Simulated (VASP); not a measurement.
# SmZn3I2 (I4/mmm) in VASP: a series of runs, part 2 of 2

VASP 6.6.1. The steps go on from the part before.

## (3) Relaxation of cell and atoms, PBE

This run uses another cell than the first one, of 29.27 Å³/atom.

The input, INCAR:

```
ALGO = Normal ; EDIFF = 1E-7
EDIFFG = -0.08 ; ENCUT = 500
GGA = PE ; GGA_COMPAT = F
IBRION = 2 ; ISIF = 3
ISMEAR = 0 ; LASPH = T
LCHARG = F ; LMAXMIX = 6
LREAL = F ; LWAVE = F
NELM = 200 ; NELMIN = 4
NSW = 36 ; PREC = Accurate
SIGMA = 0.2
```

The input, KPOINTS:

```
k-points
0
Gamma
  4 4 4
```

The input, POSCAR:

```
SmZn3I2
1.0
   -2.9892452200      2.9892452200      4.9133699900
    2.9892452200     -2.9892452200      4.9133699900
    2.9892452200      2.9892452200     -4.9133699900
Sm Zn I
1 3 2
Direct
    0.0000000000      0.0000000000      0.0000000000
    0.7034399600      0.7034399600      0.0000000000
    0.2965600400      0.2965600400      0.0000000000
    0.5000000000      0.5000000000      0.0000000000
    0.5000000000      0.0000000000      0.5000000000
    0.0000000000      0.5000000000      0.5000000000
```

Potentials or basis: VASP PAW PBE potentials, release 64 (Sm_3, Zn, I), 4f in core.

The run is started by

```console
> cat potpaw_PBE.64/Sm_3/POTCAR potpaw_PBE.64/Zn/POTCAR potpaw_PBE.64/I/POTCAR > POTCAR
> mpirun -np 1 vasp_std > vasp.out
```

OUTCAR:

```text
EDIFF = 1E-7
   EDIFFG = -0.08
   ENCUT = 500
   GGA = PE
   IBRION = 2
   ISIF = 3
   ISMEAR = 0
   LASPH = T
   LREAL = F
   NELM = 200
   NELMIN = 4
   NSW = 36
   PREC = Accurate

 ion  position               nearest neighbor table
   1  0.000  0.000  0.000-   2 2.91   3 2.91   5 2.99   6 2.99   6 2.99   5 2.99
   2  0.703  0.703  0.000-   4 2.00   1 2.91
   3  0.297  0.297  0.000-   4 2.00   1 2.91
   4  0.500  0.500  0.000-   2 2.00   3 2.00   5 2.99   6 2.99   5 2.99   6 2.99
   5  0.500  0.000  0.500-   1 2.99   4 2.99   4 2.99   1 2.99
   6  0.000  0.500  0.500-   1 2.99   4 2.99   1 2.99   4 2.99

  LATTYP: Found a body centered tetragonal cell.
 ALAT       =     5.9784904400
 C/A-ratio  =     1.6436824778

  Lattice vectors:

 A1 = (  -2.9892452200,   2.9892452200,   4.9133699900)
 A2 = (   2.9892452200,  -2.9892452200,   4.9133699900)
 A3 = (   2.9892452200,   2.9892452200,  -4.9133699900)

Analysis of symmetry for initial positions (statically):
=====================================================================
 Subroutine PRICEL returns:
 Original cell was already a primitive cell.

 Routine SETGRP: Setting up the symmetry group for a
 body centered tetragonal supercell.

 Subroutine GETGRP returns: Found 16 space group operations
 (whereof 16 operations were pure point group operations)
 out of a pool of 16 trial point group operations.

The static configuration has the point symmetry D_4h.

Analysis of symmetry for dynamics (positions and initial velocities):
=====================================================================
 Subroutine PRICEL returns:
 Original cell was already a primitive cell.

 Routine SETGRP: Setting up the symmetry group for a
 body centered tetragonal supercell.

 Subroutine GETGRP returns: Found 16 space group operations
 (whereof 16 operations were pure point group operations)
 out of a pool of 16 trial point group operations.

The dynamic configuration has the point symmetry D_4h.

 Subroutine INISYM returns: Found 16 space group operations
 (whereof 16 operations are pure point group operations),
 and found     1 'primitive' translations

----------------------------------------------------------------------------------------

                                     Primitive cell

  volume of cell :     175.6154

  direct lattice vectors                    reciprocal lattice vectors
    -2.989245220  2.989245220  4.913369990     0.000000000  0.167266304  0.101763149
     2.989245220 -2.989245220  4.913369990     0.167266304  0.000000000  0.101763149
     2.989245220  2.989245220 -4.913369990     0.167266304  0.167266304  0.000000000

  length of vectors
     6.481695660  6.481695660  6.481695660     0.195790079  0.195790079  0.236550276

  position of ions in fractional coordinates (direct lattice)
     0.000000000  0.000000000  0.000000000
     0.703439960  0.703439960  0.000000000
     0.296560040  0.296560040  0.000000000
     0.500000000  0.500000000  0.000000000
     0.500000000  0.000000000  0.500000000
     0.000000000  0.500000000  0.500000000

  ion indices of the primitive-cell ions
   primitive index   ion index
                 1           1
                 2           2
                 3           3
                 4           4
                 5           5
                 6           6

----------------------------------------------------------------------------------------

 KPOINTS: k-points

Automatic generation of k-mesh.
 Grid dimensions read from file:
 generate k-points for:    4    4    4

 Generating k-lattice:

  Cartesian coordinates                     Fractional coordinates (reciprocal lattice)
     0.000000000  0.041816576  0.025440787     0.250000000 -0.000000000  0.000000000
     0.041816576  0.000000000  0.025440787    -0.000000000  0.250000000  0.000000000
     0.041816576  0.041816576  0.000000000     0.000000000  0.000000000  0.250000000

  Length of vectors
     0.048947520  0.048947520  0.059137569

  Shift w.r.t. Gamma in fractional coordinates (k-lattice)
     0.000000000  0.000000000  0.000000000

 Subroutine IBZKPT returns following result:
 ===========================================

 Found     13 irreducible k-points:

 Following reciprocal coordinates:
            Coordinates               Weight
  0.000000  0.000000  0.000000      1.000000
  0.250000  0.000000  0.000000      8.000000
  0.500000  0.000000  0.000000      4.000000
  0.250000  0.250000  0.000000      8.000000
  0.500000  0.250000  0.000000     16.000000
 -0.250000  0.250000  0.000000      4.000000
  0.500000  0.500000  0.000000      2.000000
  0.250000  0.250000  0.250000      2.000000
 -0.250000  0.250000  0.250000      4.000000
  0.500000  0.500000  0.250000      4.000000
 -0.250000  0.500000  0.250000      8.000000
 -0.250000 -0.250000  0.250000      2.000000
  0.500000  0.500000  0.500000      1.000000
   k-points           NKPTS =     13   k-points in BZ     NKDIM =     13   number of bands    NBANDS=     36
   number of dos      NEDOS =    301   number of ions     NIONS =      6
   total plane-waves  NPLWV = 110592
   dimension x,y,z NGX =    48 NGY =   48 NGZ =   48
   dimension x,y,z NGXF=    96 NGYF=   96 NGZF=   96
   ions per type =               1   3   2
   NGX,Y,Z   is equivalent  to a cutoff of  12.31, 12.31, 12.31 a.u.
   NGXF,Y,Z  is equivalent  to a cutoff of  24.62, 24.62, 24.62 a.u.
 SYSTEM =  unknown system
   PREC   = accura    normal or accurate (medium, high low for compatibility)
   ISTART =      0    job   : 0-new  1-cont  2-samecut
   ICHARG =      2    charge: 1-file 2-atom 10-const
   ISPIN  =      1    spin polarized calculation?
   LNONCOLLINEAR =      F non collinear calculations
   LSORBIT =      F    spin-orbit coupling
   LASPH  =      T    aspherical Exc in radial PAW
   ENCUT  =  500.0 eV  36.75 Ry    6.06 a.u.  11.82 11.82 11.82*2*pi/ulx,y,z
   NELM   =    200;   NELMIN=  4; NELMDL= -5     # of ELM steps
   EDIFF  = 0.1E-06   stopping-criterion for ELM
   LREAL  =      F    real-space projection
   EDIFFG = -.8E-01   stopping-criterion for IOM
   NSW    =     36    number of steps for IOM
   IBRION =      2    ionic relax: 0-MD 1-quasi-New 2-CG
   NFREE  =      1    steps in history (QN), initial steepest desc. (CG)
   ISIF   =      3    stress and relaxation
   ISYM   =      2    0-nonsym 1-usesym 2-fastsym
   POTIM  = 0.5000    time-step for ionic-motion
   TEBEG  =    0.0;   TEEND  =   0.0 temperature during run
   PSTRESS=    0.0 pullay stress
   NELECT =      61.0000    total number of electrons
   NUPDOWN=      -1.0000    fix difference up-down
   EMIN   =  10.00;   EMAX   =-10.00  energy-range for DOS
   EFERMI =   0.00;   METHOD = LEGACY
   ISMEAR =     0;   SIGMA  =   0.20  broadening in eV -4-tet -1-fermi 0-gaus
   EFERMI_NEDOS =   21; number of points for ismear=-14 and -15
   IALGO  =     38    algorithm
   IMIX   =      4    mixing-type and parameters
     AMIX     =   0.40;   BMIX     =  1.00
     AMIX_MAG =   1.60;   BMIX_MAG =  1.00
  volume/ion in A,a.u.               =      29.27       197.52
  Fermi-wavevector in a.u.,A,eV,Ry     =   1.150793  2.174684 18.018533  1.324325
  Thomas-Fermi vector in A             =   2.287455
   LORBIT       =      0    0 simple, 1 ext, 2 COOP (PROOUT), +10 PAW based schemes
   GGA     = PE    functional components
   LHFCALC =     F    Hartree Fock is set to
   AEXX    =    0.0000 exact exchange contribution
   IVDW    =     0    specifies the selected vdW correction
   LEPSILON=     F    determine dielectric tensor
   LRPA    =     F    only Hartree local field effects (RPA)
 conjugate gradient relaxation of ions
 non-spin polarized calculation
 Gauss-broadening in eV      SIGMA  =   0.20
  energy-cutoff  :      500.00
  volume of cell :      175.62
 maximum number of plane-waves:      4470
   NGX = 23   NGY = 23   NGZ = 23

--------------------------------------- Ionic step        1  -------------------------------------------

 number of electron      60.9999996 magnetization

 Free energy of the ion-electron system (eV)
  ---------------------------------------------------
  ext. energy  EPLUGINS =         0.00000000
  ---------------------------------------------------
  free energy    TOTEN  =        -9.30483357 eV

  energy without entropy =       -9.25050168  energy(sigma->0) =       -9.27766763

------------------------ aborting loop because EDIFF is reached ----------------------------------------

  FORCE on cell =-STRESS in cart. coord.  units (eV):
  Direction    XX          YY          ZZ          XY          YZ          ZX
  --------------------------------------------------------------------------------------
  -------------------------------------------------------------------------------------
  Total        6.3347761      6.3347761     26.0381390      0.0000000      0.0000000     -0.0000000
  in kB       57.7935414     57.7935414    237.5516088      0.0000000      0.0000000     -0.0000000
  external PRESSURE =     117.7128972 kB  Pullay stress =       0.0000000 kB
[... 225 lines left out ...]
  energy  without entropy=      -11.6681244833  energy(sigma->0) =      -11.69609859

--------------------------------------- Ionic step        7  -------------------------------------------

 number of electron      61.0000029 magnetization

 Free energy of the ion-electron system (eV)
  ---------------------------------------------------
  ext. energy  EPLUGINS =         0.00000000
  ---------------------------------------------------
  free energy    TOTEN  =       -11.73043670 eV

  energy without entropy =      -11.67381025  energy(sigma->0) =      -11.70212347

 E-fermi :   2.2896     XC(G=0):  -7.9459

 val. band max:        2.2696894285   @ k =  -0.2500  -0.2500   0.2500
 cond. band min:       2.3562222509   @ k =  -0.2500   0.2500   0.2500
 fundamental gap:      0.0865328224
 Fermi energy:         2.2895823831

 k-point     1 :       0.0000    0.0000    0.0000
  band No.  band energies     occupation
      1     -40.4809      2.00000
      2     -19.9539      2.00000
      3     -19.9539      2.00000
      4     -19.6737      2.00000
      5     -11.9075      2.00000
      6     -11.6587      2.00000
[... 529 lines left out ...]
  FREE ENERGIE OF THE ION-ELECTRON SYSTEM (eV)
  ---------------------------------------------------
  free  energy   TOTEN  =       -11.7304366988 eV

  energy  without entropy=      -11.6738102465  energy(sigma->0) =      -11.70212347

 reached required accuracy - stopping structural energy minimisation
```

Run time: 6.2 min. Hardware: 1 thread of Intel Xeon 6975P-C (Granite Rapids), shared host; peak memory 0.39 GiB.

What came out:

```yaml
Free_energy: -11.7304 eV
Relaxed_volume: 37.37 Å³/atom
Relaxed_cell: a = 7.153 Å, b = 7.153 Å, c = 7.153 Å, α = 127.35°, β = 127.35°, γ = 77.68°
Space_group_after_relaxing_to_0.1_Å: I4/mmm (No. 139)
Energy_gained_by_relaxing: 404.3 meV/atom
Ionic_steps: 7
Pressure_after_relaxing: -0.2 GPa
Largest_force_after_relaxing: 0.073 eV/Å
Band_gap_on_the_k_mesh: zero (an odd number of electrons rules out a gap without spin polarisation)
```

Forces in eV/Å, atoms in the order of the input:
```
Sm   0.000  0.000  0.000
Zn   0.000  0.000  0.073
Zn   0.000  0.000 -0.073
Zn   0.000  0.000  0.000
I    0.000  0.000  0.000
I    0.000  0.000  0.000
```

Step by step:
| step | energy change (eV) | largest force (eV/Å) | pressure (GPa) | volume (Å³) |
| --- | --- | --- | --- | --- |
| 1 | 0.0000 | 5.4154 | 11.77 | 175.62 |
| 2 | -2.2394 | 0.1602 | -0.81 | 234.57 |
| 3 | -2.3691 | 0.1788 | 0.92 | 214.05 |
| 4 | -2.3731 | 0.0836 | 0.56 | 217.25 |
| 5 | -2.3732 | 0.1078 | 0.66 | 216.37 |
| 6 | -2.4192 | 0.0867 | 0.10 | 221.28 |
| 7 | -2.4256 | 0.0734 | -0.18 | 224.25 |

Final structure:
```
CELL_PARAMETERS angstrom
-3.17212 3.17212 5.57141
3.17212 -3.17212 5.57141
3.17212 3.17212 -5.57141
ATOMIC_POSITIONS crystal
Sm 0.00000 0.00000 0.00000
Zn 0.72463 0.72463 0.00000
Zn 0.27537 0.27537 0.00000
Zn 0.50000 0.50000 0.00000
I 0.50000 0.00000 0.50000
I 0.00000 0.50000 0.50000
```

Levels at points of the mesh, in eV from the Fermi level:
```csv
k point,band 27,band 28,band 29,band 30,band 31,band 32,band 33,band 34,band 35,band 36
"(0.00, 0.00, 0.00)",-3.76,-3.60,-2.73,-2.41,-0.37,-0.37,-0.07,1.04,1.19,1.68
"(0.50, 0.00, 0.00)",-3.85,-3.13,-2.46,-0.59,-0.23,0.12,0.97,0.98,1.11,2.00
"(0.50, 0.50, 0.00)",-3.49,-3.08,-2.92,-0.78,0.16,0.76,1.03,1.26,1.54,1.76
"(0.50, 0.50, 0.50)",-3.71,-3.39,-2.20,-2.03,-0.02,0.39,0.39,1.04,1.19,1.39
```

Caveat: the volume moved by over 15 % at a fixed basis, so the end points are rough; spin-orbit coupling is left out, which moves the levels of the heavy elements; the 4f electrons are frozen in the core, so they carry no moment and show no levels; the run has no spin polarisation; the relaxation stopped at a loose force limit of 0.08 eV/Å, so its end isn't a converged minimum. Spin polarisation is off, so any magnetic state and its effect on volume and gap are missing.

The gap in the log of VASP goes by the Fermi energy; the results here count the filled bands.